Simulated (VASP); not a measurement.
# In3BiN2 (Cmmm) in VASP: single point with PBE

Aim: the single point of In3BiN2 with PBE.

All numbers are computed with VASP 6.6.1; they aren't measurements. Logs are shortened: lines on timing, memory, paths and dates and some standing lists are left out, and cuts for length are marked.

### 1 The cell of the first run

It takes space group Cmmm (No. 65, orthorhombic). Conventional cell: a = 6.119 Å, b = 6.940 Å, c = 6.858 Å, α = 90.00°, β = 90.00°, γ = 90.00°. Within 2.9 Å of In (site symmetry 2mm) lie 2 N at 2.13 Å and 1 In at 2.89 Å. In (site symmetry mmm) has 2 N at 2.04 Å within 2.7 Å. Within 4.1 Å of Bi (site symmetry mmm) lie 8 In at 3.06 to 3.72 Å and 8 N at 3.68 to 4.03 Å. Within 2.8 Å of N (site symmetry mm2) lie 3 In at 2.04 to 2.13 Å and 1 N at 2.77 Å.

The cell was generated, and may not be a known phase.

### 2 Single point, PBE

Input file INCAR:

```
ALGO = Normal
EDIFF = 1E-6
ENCUT = 600
GGA = PE
GGA_COMPAT = False
ISIF = 2
ISMEAR = 0
LASPH = True
LCHARG = False
LREAL = False
LWAVE = False
NBANDS = 41
NELM = 120
PREC = Accurate
SIGMA = 0.15
```

Input file KPOINTS:

```
k-points
0
Gamma
  3 3 2
```

Input file POSCAR:

```
In3BiN2
1.0
    3.0597008995     -3.4698138327      0.0000000000
    3.0597008995      3.4698138327      0.0000000000
    0.0000000000      0.0000000000      6.8584440746
In Bi N
3 1 2
Direct
    0.2637794864      0.2637794864      0.0000000000
    0.7362205136      0.7362205136      0.0000000000
    0.0000000000      0.0000000000      0.5000000000
    0.5000000000      0.5000000000      0.5000000000
    0.0000000000      0.0000000000      0.2020146476
    0.0000000000      0.0000000000      0.7979853524
```

Potentials or basis: VASP PAW PBE potentials, release 64 (In_d, Bi_d, N).

Command:

```
> cat potpaw_PBE.64/In_d/POTCAR potpaw_PBE.64/Bi_d/POTCAR potpaw_PBE.64/N/POTCAR > POTCAR
> mpirun -np 1 vasp_std > vasp.out
```

OUTCAR:

```text
EDIFF = 1E-6
   ENCUT = 600
   GGA = PE
   ISIF = 2
   ISMEAR = 0
   LASPH = True
   LREAL = False
   NELM = 120
   PREC = Accurate

 ion  position               nearest neighbor table
   1  0.264  0.264  0.000-   5 2.13   6 2.13   2 2.89   2 3.23   2 3.47   2 3.47   4 3.72   4 3.72
                             3 3.79   3 3.79
   2  0.736  0.736  0.000-   5 2.13   6 2.13   1 2.89   1 3.23   1 3.47   1 3.47   4 3.72   4 3.72
                             3 3.79   3 3.79
   3  0.000  0.000  0.500-   5 2.04   6 2.04   4 3.06   4 3.06   4 3.47   4 3.47   2 3.79   2 3.79
                             1 3.79   1 3.79
   4  0.500  0.500  0.500-   3 3.06   3 3.06   3 3.47   3 3.47   2 3.72   2 3.72   1 3.72   1 3.72

   5  0.000  0.000  0.202-   3 2.04   2 2.13   1 2.13
   6  0.000  0.000  0.798-   3 2.04   2 2.13   1 2.13

  LATTYP: Found a base centered orthorhombic cell.
 ALAT       =     6.1194017990
 B/A-ratio  =     1.1340369359
 C/A-ratio  =     1.1207703465

  Lattice vectors:

 A1 = (   3.0597008995,  -3.4698138327,   0.0000000000)
 A2 = (   3.0597008995,   3.4698138327,   0.0000000000)
 A3 = (   0.0000000000,   0.0000000000,   6.8584440746)

Analysis of symmetry for initial positions (statically):
=====================================================================
 Subroutine PRICEL returns:
 Original cell was already a primitive cell.

 Routine SETGRP: Setting up the symmetry group for a
 base centered orthorhombic supercell.

 Subroutine GETGRP returns: Found  8 space group operations
 (whereof  8 operations were pure point group operations)
 out of a pool of  8 trial point group operations.

The static configuration has the point symmetry D_2h.

Analysis of symmetry for dynamics (positions and initial velocities):
=====================================================================
 Subroutine PRICEL returns:
 Original cell was already a primitive cell.

 Routine SETGRP: Setting up the symmetry group for a
 base centered orthorhombic supercell.

 Subroutine GETGRP returns: Found  8 space group operations
 (whereof  8 operations were pure point group operations)
 out of a pool of  8 trial point group operations.

The dynamic configuration has the point symmetry D_2h.

 Subroutine INISYM returns: Found  8 space group operations
[... 87 lines left out ...]
   NELM   =    120;   NELMIN=  2; NELMDL= -5     # of ELM steps
   EDIFF  = 0.1E-05   stopping-criterion for ELM
   LREAL  =      F    real-space projection
   EDIFFG = 0.1E-04   stopping-criterion for IOM
   NSW    =      0    number of steps for IOM
   IBRION =     -1    ionic relax: 0-MD 1-quasi-New 2-CG
   NFREE  =      0    steps in history (QN), initial steepest desc. (CG)
   ISIF   =      2    stress and relaxation
   ISYM   =      2    0-nonsym 1-usesym 2-fastsym
   POTIM  = 0.5000    time-step for ionic-motion
   TEBEG  =    0.0;   TEEND  =   0.0 temperature during run
   PSTRESS=    0.0 pullay stress
   NELECT =      64.0000    total number of electrons
   NUPDOWN=      -1.0000    fix difference up-down
   EMIN   =  10.00;   EMAX   =-10.00  energy-range for DOS
   EFERMI =   0.00;   METHOD = LEGACY
   ISMEAR =     0;   SIGMA  =   0.15  broadening in eV -4-tet -1-fermi 0-gaus
   EFERMI_NEDOS =   21; number of points for ismear=-14 and -15
   IALGO  =     38    algorithm
   IMIX   =      4    mixing-type and parameters
     AMIX     =   0.40;   BMIX     =  1.00
     AMIX_MAG =   1.60;   BMIX_MAG =  1.00
  volume/ion in A,a.u.               =      24.27       163.79
  Fermi-wavevector in a.u.,A,eV,Ry     =   1.244671  2.352087 21.078226  1.549206
  Thomas-Fermi vector in A             =   2.378927
   LORBIT       =      0    0 simple, 1 ext, 2 COOP (PROOUT), +10 PAW based schemes
   GGA     = PE    functional components
   LHFCALC =     F    Hartree Fock is set to
   AEXX    =    0.0000 exact exchange contribution
   IVDW    =     0    specifies the selected vdW correction
   LEPSILON=     F    determine dielectric tensor
   LRPA    =     F    only Hartree local field effects (RPA)
 non-spin polarized calculation
 Gauss-broadening in eV      SIGMA  =   0.15
  energy-cutoff  :      600.00
  volume of cell :      145.63
 maximum number of plane-waves:      4866
 NGX is ok and might be reduce to    40

 number of electron      63.9999975 magnetization

 Free energy of the ion-electron system (eV)
  ---------------------------------------------------
  ext. energy  EPLUGINS =         0.00000000
  ---------------------------------------------------
  free energy    TOTEN  =       -23.84532289 eV

  energy without entropy =      -23.79284257  energy(sigma->0) =      -23.81908273

 E-fermi :   5.3110     XC(G=0):  -9.4671

 val. band max:        5.3055230803   @ k =   0.3333   0.0000   0.0000
 cond. band min:       5.4268492675   @ k =   0.0000   0.0000   0.0000
 fundamental gap:      0.1213261871
 Fermi energy:         5.3110303743

 k-point     1 :       0.0000    0.0000    0.0000
  band No.  band energies     occupation
      1     -17.4132      2.00000
      2     -17.3809      2.00000
      3     -17.3647      2.00000
      4     -17.3151      2.00000
      5     -17.2895      2.00000
      6     -10.5552      2.00000
[... 341 lines left out ...]
     40      11.6378      0.00000
     41      11.7608      0.00000

------------------------ aborting loop because EDIFF is reached ----------------------------------------

  FORCE on cell =-STRESS in cart. coord.  units (eV):
  Direction    XX          YY          ZZ          XY          YZ          ZX
  --------------------------------------------------------------------------------------
  -------------------------------------------------------------------------------------
  Total        0.1474293     -0.0030673      0.7557544      0.0000000      0.0000000      0.0000000
  in kB        1.6220104     -0.0337458      8.3147753      0.0000000      0.0000000      0.0000000
  external PRESSURE =       3.3010133 kB  Pullay stress =       0.0000000 kB

 VOLUME and BASIS-vectors are now :
 -----------------------------------------------------------------------------
  energy-cutoff  :      600.00
  volume of cell :      145.63
      direct lattice vectors                 reciprocal lattice vectors
     3.059700900 -3.469813833  0.000000000     0.163414666 -0.144099950  0.000000000
     3.059700900  3.469813833  0.000000000     0.163414666  0.144099950  0.000000000
     0.000000000  0.000000000  6.858444075     0.000000000  0.000000000  0.145805665

 POSITION                                       TOTAL-FORCE (eV/Angst)
 -----------------------------------------------------------------------------------
      1.61417      0.00000      0.00000        -0.014376     -0.000000      0.000000
      4.50523      0.00000      0.00000         0.014376     -0.000000      0.000000
      0.00000      0.00000      3.42922        -0.000000      0.000000      0.000000
      3.05970      0.00000      3.42922        -0.000000     -0.000000      0.000000
      0.00000      0.00000      1.38551        -0.000000     -0.000000      0.069224
      0.00000      0.00000      5.47294        -0.000000     -0.000000     -0.069224
 -----------------------------------------------------------------------------------
    total drift:                                0.000000     -0.000000     -0.000000

  FREE ENERGIE OF THE ION-ELECTRON SYSTEM (eV)
  ---------------------------------------------------
  free  energy   TOTEN  =       -23.8453228853 eV

  energy  without entropy=      -23.7928425675  energy(sigma->0) =      -23.81908273
```

OSZICAR:

```text
N       E                     dE             d eps       ncg     rms          rms(c)
DAV:   1     0.746838312401E+03    0.74684E+03   -0.33590E+04   656   0.219E+03
DAV:   2     0.888908400829E+02   -0.65795E+03   -0.63537E+03   656   0.552E+02
DAV:   3    -0.232165453608E+02   -0.11211E+03   -0.10615E+03   834   0.223E+02
DAV:   4    -0.309656682156E+02   -0.77491E+01   -0.76580E+01   784   0.600E+01
DAV:   5    -0.312774290566E+02   -0.31176E+00   -0.31143E+00   927   0.120E+01    0.169E+01
DAV:   6    -0.248626254942E+02    0.64148E+01   -0.33906E+01  1115   0.473E+01    0.151E+01
DAV:   7    -0.239438893703E+02    0.91874E+00   -0.66786E+00   901   0.155E+01    0.470E+00
DAV:   8    -0.238697949868E+02    0.74094E-01   -0.11148E+00   822   0.591E+00    0.186E+00
DAV:   9    -0.238536291569E+02    0.16166E-01   -0.88878E-02  1039   0.221E+00    0.179E+00
DAV:  10    -0.238521630679E+02    0.14661E-02   -0.16134E-02   901   0.111E+00    0.647E-01
DAV:  11    -0.238457277709E+02    0.64353E-02   -0.18661E-02  1013   0.117E+00    0.324E-01
DAV:  12    -0.238453334577E+02    0.39431E-03   -0.27333E-03   806   0.370E-01    0.244E-01
DAV:  13    -0.238453944105E+02   -0.60953E-04   -0.23075E-04   870   0.884E-02    0.276E-01
DAV:  14    -0.238453267927E+02    0.67618E-04   -0.88895E-04   934   0.187E-01    0.987E-02
DAV:  15    -0.238453494463E+02   -0.22654E-04   -0.11500E-04   847   0.794E-02    0.801E-02
DAV:  16    -0.238453438333E+02    0.56130E-05   -0.83943E-06   816   0.251E-02    0.697E-02
DAV:  17    -0.238453227125E+02    0.21121E-04   -0.31521E-05   916   0.297E-02    0.376E-02
DAV:  18    -0.238453228853E+02   -0.17284E-06   -0.34387E-06   718   0.133E-02
   1 F= -.23845323E+02 E0= -.23819083E+02  d E =-.524803E-01
```

It took 2 min on 1 thread of Intel Xeon 8481C, shared host; peak memory 0.3 GiB.

What came out:

| Quantity | Value |
| --- | --- |
| Free energy | -23.8453 eV |
| Pressure | 0.3 GPa |
| Largest force | 0.069 eV/Å |
| Band gap on the k mesh | zero (bands 32 and 33 overlap by 0.90 eV) |

Forces in eV/Å, atoms in the order of the input:
```
In  -0.014  0.000  0.000
In   0.014  0.000  0.000
In   0.000  0.000  0.000
Bi   0.000  0.000  0.000
N    0.000  0.000  0.069
N    0.000  0.000 -0.069
```

Stress tensor (GPa, compression positive):
```
0.16 0.00 0.00
0.00 0.00 0.00
0.00 0.00 0.83
```

Levels at points of the mesh, in eV from the Fermi level:
```csv
k point,band 28,band 29,band 30,band 31,band 32,band 33,band 34,band 35,band 36,band 37
"(0.00, 0.00, 0.00)",-2.06,-2.00,-1.69,-1.01,-0.76,0.12,1.01,1.25,3.06,4.72
"(0.00, 0.00, 0.50)",-3.16,-1.61,-1.41,-0.24,0.38,0.44,1.09,1.86,3.12,3.31
```

Caveat: the k points lie up to 0.46 Å⁻¹ apart, too coarse for converged energies and pressures of a metal; spin-orbit coupling is left out, which moves the levels of the heavy elements.

The gap in the log of VASP goes by the Fermi energy; the results here count the filled bands.